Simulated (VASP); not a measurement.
# SiO2 (Fmmm) in VASP: single point with LDA

Aim: the single point of SiO2 with LDA.

All numbers are computed with VASP 6.6.1; they aren't measurements. Logs are shortened: lines on timing, memory, paths and dates and some standing lists are left out, and cuts for length are marked.

### Step 1. The cell of the first run

The structure is orthorhombic, space group Fmmm (No. 69). The conventional cell has a = 5.110 Å, b = 12.350 Å, c = 12.907 Å, α = 90.00°, β = 90.00°, γ = 90.00°. Si (site symmetry mm2) has 4 O at 1.59 to 1.60 Å within 2.1 Å. Within 2.1 Å of Si (site symmetry m2m) lie 4 O at 1.58 to 1.60 Å. O (site symmetry 2/m) has 2 Si at 1.59 Å within 2.1 Å. O (site symmetry 2/m) has 2 Si at 1.58 Å within 2.1 Å. Within 2.1 Å of O (site symmetry m) lie 2 Si at 1.60 Å.

### Step 2. Single point, LDA

Input file INCAR:

```
SYSTEM = SiO2
ALGO     = Normal         ! electronic algorithm
EDIFF    = 1E-6           ! SCF threshold, eV
ENCUT    = 520            ! plane-wave cutoff, eV
ISIF     = 2              ! what is computed and relaxed
ISMEAR   = 0              ! smearing method
LASPH    = .TRUE.         ! aspherical terms in the spheres
LCHARG   = .FALSE.        ! write CHGCAR
LREAL    = .FALSE.        ! projectors in reciprocal space
LWAVE    = .FALSE.        ! write WAVECAR
NBANDS   = 44             ! bands
NELM     = 100            ! most SCF steps
PREC     = Accurate       ! precision mode
SIGMA    = 0.02           ! smearing width, eV
```

Input file KPOINTS:

```
k-points
0
G
  6 6 6
  0 0 0
```

Input file POSCAR:

```
SiO2
1.0
   -4.3662230959      4.3662230959      2.5552149762
    4.3662230959     -4.3662230959      2.5552149762
    4.5634414914      4.5634414914     -2.5552149762
Si O
4 8
Direct
    0.1767080464      0.1767080464      0.3534160927
    0.8251357728      0.1748642272      0.0000000000
    0.1748642272      0.8251357728      0.0000000000
    0.8232919536      0.8232919536      0.6465839073
    0.5000000000      0.5000000000      0.5000000000
    0.0000000000      0.5000000000      0.0000000000
    0.5000000000      0.0000000000      0.0000000000
    0.0000000000      0.0000000000      0.5000000000
   -0.0006387198      0.2083619505      0.2077232307
    0.7916380495      0.0006387198      0.7922767693
    0.2083619505     -0.0006387198      0.2077232307
    0.0006387198      0.7916380495      0.7922767693
```

Potentials or basis: VASP PAW LDA potentials, release 64 (Si, O).

The run is started by

```console
> cat potpaw_LDA.64/Si/POTCAR potpaw_LDA.64/O/POTCAR > POTCAR
> mpirun -np 1 vasp_std > vasp.out
```

OUTCAR:

```text
SYSTEM = SiO2
   EDIFF = 1E-6
   ENCUT = 520
   ISIF = 2
   ISMEAR = 0
   LASPH = .TRUE.
   LREAL = .FALSE.
   NELM = 100
   PREC = Accurate

 ion  position               nearest neighbor table
   1  0.177  0.177  0.353-   5 1.59   8 1.59   9 1.60  11 1.60   2 3.14   3 3.14
   2  0.825  0.175  0.000-   6 1.58   7 1.58   9 1.60  10 1.60   1 3.14   4 3.14
   3  0.175  0.825  0.000-   6 1.58   7 1.58  11 1.60  12 1.60   1 3.14   4 3.14
   4  0.823  0.823  0.647-   5 1.59   8 1.59  10 1.60  12 1.60   2 3.14   3 3.14
   5  0.500  0.500  0.500-   1 1.59   4 1.59
   6  0.000  0.500  0.000-   2 1.58   3 1.58
   7  0.500  0.000  0.000-   2 1.58   3 1.58
   8  0.000  0.000  0.500-   1 1.59   4 1.59
   9  0.999  0.208  0.208-   1 1.60   2 1.60
  10  0.792  0.001  0.792-   4 1.60   2 1.60
  11  0.208  0.999  0.208-   1 1.60   3 1.60
  12  0.001  0.792  0.792-   4 1.60   3 1.60

  LATTYP: Found a face centered orthorhombic cell.
 ALAT       =     5.1104299524
 B/A-ratio  =     2.4165371509
 C/A-ratio  =     2.5256899746

  Lattice vectors:

 A1 = (   8.9296645873,   0.1972183955,  -0.0000000000)
 A2 = (   4.5634414914,   4.5634414914,   2.5552149762)
 A3 = (   4.3662230959,  -4.3662230959,   2.5552149762)

Analysis of symmetry for initial positions (statically):
=====================================================================
 Subroutine PRICEL returns:
 Original cell was already a primitive cell.

 Routine SETGRP: Setting up the symmetry group for a
 face centered orthorhombic supercell.

 Subroutine GETGRP returns: Found  8 space group operations
 (whereof  8 operations were pure point group operations)
 out of a pool of  8 trial point group operations.

The static configuration has the point symmetry D_2h.

Analysis of symmetry for dynamics (positions and initial velocities):
=====================================================================
 Subroutine PRICEL returns:
 Original cell was already a primitive cell.

 Routine SETGRP: Setting up the symmetry group for a
 face centered orthorhombic supercell.

 Subroutine GETGRP returns: Found  8 space group operations
 (whereof  8 operations were pure point group operations)
 out of a pool of  8 trial point group operations.

The dynamic configuration has the point symmetry D_2h.

[... 126 lines left out ...]
   POTIM  = 0.5000    time-step for ionic-motion
   TEBEG  =    0.0;   TEEND  =   0.0 temperature during run
   PSTRESS=    0.0 pullay stress
   NELECT =      64.0000    total number of electrons
   NUPDOWN=      -1.0000    fix difference up-down
   EMIN   =  10.00;   EMAX   =-10.00  energy-range for DOS
   EFERMI =   0.00;   METHOD = LEGACY
   ISMEAR =     0;   SIGMA  =   0.02  broadening in eV -4-tet -1-fermi 0-gaus
   EFERMI_NEDOS =   21; number of points for ismear=-14 and -15
   IALGO  =     38    algorithm
   IMIX   =      4    mixing-type and parameters
     AMIX     =   0.40;   BMIX     =  1.00
     AMIX_MAG =   1.60;   BMIX_MAG =  1.00
  volume/ion in A,a.u.               =      16.97       114.53
  Fermi-wavevector in a.u.,A,eV,Ry     =   1.113028  2.103319 16.855333  1.238832
  Thomas-Fermi vector in A             =   2.249609
   LORBIT       =      0    0 simple, 1 ext, 2 COOP (PROOUT), +10 PAW based schemes
   GGA     = CA    functional components
   LHFCALC =     F    Hartree Fock is set to
   AEXX    =    0.0000 exact exchange contribution
   IVDW    =     0    specifies the selected vdW correction
   LEPSILON=     F    determine dielectric tensor
   LRPA    =     F    only Hartree local field effects (RPA)
 non-spin polarized calculation
 Gauss-broadening in eV      SIGMA  =   0.02
  energy-cutoff  :      520.00
  volume of cell :      203.65
 maximum number of plane-waves:      5508
 NGX is ok and might be reduce to    50

 number of electron      63.9999992 magnetization

 Free energy of the ion-electron system (eV)
  ---------------------------------------------------
  ext. energy  EPLUGINS =         0.00000000
  ---------------------------------------------------
  free energy    TOTEN  =      -103.50762576 eV

  energy without entropy =     -103.50762576  energy(sigma->0) =     -103.50762576

 E-fermi :  -0.9985     XC(G=0):  -7.8962

 val. band max:       -1.1067940631   @ k =   0.0000   0.0000   0.0000
 cond. band min:       4.1805429758   @ k =   0.0000   0.0000   0.0000
 fundamental gap:      5.2873370389
 Fermi energy:        -0.9984626845

 k-point     1 :       0.0000    0.0000    0.0000
  band No.  band energies     occupation
      1     -20.5300      2.00000
      2     -19.6298      2.00000
      3     -19.1054      2.00000
      4     -18.9952      2.00000
      5     -18.4162      2.00000
      6     -18.3592      2.00000
[... 1117 lines left out ...]
     43       9.4568      0.00000
     44       9.9964      0.00000

 [... further k-points ...]

------------------------ aborting loop because EDIFF is reached ----------------------------------------

  FORCE on cell =-STRESS in cart. coord.  units (eV):
  Direction    XX          YY          ZZ          XY          YZ          ZX
  --------------------------------------------------------------------------------------
  -------------------------------------------------------------------------------------
  Total        2.6978122      2.6978122      6.1884694     -2.0793284      0.0000000      0.0000000
  in kB       21.2244503     21.2244503     48.6864359    -16.3586635      0.0000000      0.0000000
  external PRESSURE =      30.3784455 kB  Pullay stress =       0.0000000 kB

 VOLUME and BASIS-vectors are now :
 -----------------------------------------------------------------------------
  energy-cutoff  :      520.00
  volume of cell :      203.65
      direct lattice vectors                 reciprocal lattice vectors
    -4.366223096  4.366223096  2.555214976    -0.002474509  0.112040940  0.195678252
     4.366223096 -4.366223096  2.555214976     0.112040940 -0.002474509  0.195678252
     4.563441491  4.563441491 -2.555214976     0.109566432  0.109566432  0.000000000

 POSITION                                       TOTAL-FORCE (eV/Angst)
 -----------------------------------------------------------------------------------
      1.61279      1.61279      0.00000         0.023518      0.023518      0.000000
     -2.83923      2.83923      2.55521         0.019199     -0.019199      0.000000
      2.83923     -2.83923      2.55521        -0.019199      0.019199      0.000000
      2.95065      2.95065      2.55521        -0.023518     -0.023518     -0.000000
      2.28172      2.28172      1.27761        -0.000000      0.000000      0.000000
      2.18311     -2.18311      1.27761        -0.000000      0.000000      0.000000
     -2.18311      2.18311      1.27761        -0.000000      0.000000      0.000000
      2.28172      2.28172     -1.27761        -0.000000      0.000000      0.000000
     -2.50575      4.40161      2.55521         0.001234     -0.001249      0.000000
      0.16183      7.06919      0.00000         0.001249     -0.001234      0.000000
      4.40161     -2.50575      2.55521        -0.001249      0.001234      0.000000
      7.06919      0.16183      0.00000        -0.001234      0.001249      0.000000
 -----------------------------------------------------------------------------------
    total drift:                                0.000000     -0.000000      0.000000

  FREE ENERGIE OF THE ION-ELECTRON SYSTEM (eV)
  ---------------------------------------------------
  free  energy   TOTEN  =      -103.5076257592 eV

  energy  without entropy=     -103.5076257592  energy(sigma->0) =     -103.50762576
```

stdout:

```text
POSCAR found type information on POSCAR SiO
 POSCAR found :  2 types and      12 ions
 scaLAPACK will be used
 LDA part: xc-table for (Slater(with rela. corr.)+CA(PZ))
 , standard interpolation
 POSCAR, INCAR and KPOINTS ok, starting setup
 FFT: planning ... GRIDC
 FFT: planning ... GRID_SOFT
 FFT: planning ... GRID
 WAVECAR not read
 entering main loop
```

Run time: 6.3 min. Hardware: 1 thread of Intel Xeon Platinum 8559C (Emerald Rapids), shared host; peak memory 0.45 GiB.

Results:

```
Free energy            : -103.5076 eV
Pressure               : 3.0 GPa
Largest force          : 0.033 eV/Å
Band gap on the k mesh : 5.29 eV
```

Forces on the atoms (eV/Å):
```
Si   0.024  0.024  0.000
Si   0.019 -0.019  0.000
Si  -0.019  0.019  0.000
Si  -0.024 -0.024  0.000
O    0.000  0.000  0.000
O    0.000  0.000  0.000
O    0.000  0.000  0.000
O    0.000  0.000  0.000
O    0.001 -0.001  0.000
O    0.001 -0.001  0.000
O   -0.001  0.001  0.000
O   -0.001  0.001  0.000
```

Caveat: the cell stands under pressure. A k mesh can miss the band edges.
